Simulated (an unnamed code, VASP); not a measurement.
# Sn in VASP and in the unnamed code

The input INCAR:

```
  PREC = Accurate
  ENCUT = 520
  EDIFF = 1E-6
  ISMEAR = -1
  SIGMA = 0.1
  LREAL = False
  LASPH = True
  NELM = 100
  ALGO = Normal
  ISIF = 2
  LWAVE = False
  LCHARG = False
  GGA = PE
  NBANDS = 21
```

KPOINTS

```
regular mesh
0
Gamma
  14 14 14
```

POSCAR

```
Sn
1.0
    0.0000000000      3.2839093647      3.2839093647
    3.2839093647      0.0000000000      3.2839093647
    3.2839093647      3.2839093647      0.0000000000
Sn
2
Direct
    0.5000000000      0.5000000000      0.5000000000
    0.7500000000      0.7500000000      0.7500000000
```

Input for the unnamed code:

```yaml
crystal:
  lattice:
    - [0.0, 3.2839093647, 3.2839093647]
    - [3.2839093647, 0.0, 3.2839093647]
    - [3.2839093647, 3.2839093647, 0.0]
  atoms:
    - { symbol: Sn, position: [0.5, 0.5, 0.5] }
    - { symbol: Sn, position: [0.75, 0.75, 0.75] }
hamiltonian:
  xc: pbe
  pseudopotentials:
    kind: paw
    paw:
      Sn: "pseudopotentials/Sn.paw"
basis:
  ecutwfc: 420
  fft_grid_basis: typed
kpoints:
  mp_grid: { grid: [14, 14, 14], shift: [0, 0, 0] }
magnetization:
  spin_polarized: false
scf:
  occupations: { method: fermi_dirac, width: 0.1 }
output:
  stress: true
```

Alike in both runs: task single point; functional PBE; k mesh 14 × 14 × 14; occupations fermi-dirac, width 0.1 eV; no spin polarisation.

```csv
,VASP,unnamed code
version,VASP 6.6.1,unnamed code
potentials or method,"VASP PAW PBE potentials, release 64 (Sn_d)","plane waves (420 eV) with PAW, scalar-relativistic"
plane-wave cutoff (eV),520,420
valence electrons in the cell,28,28
```

The unnamed code gave:

| Item | Value |
| --- | --- |
| pressure (GPa) | 1.6 |

Question: Which values does VASP return?

Answer: Pressure (GPa): 1.5.

With one functional, cell and mesh, what is left measures potentials, basis and numerics.
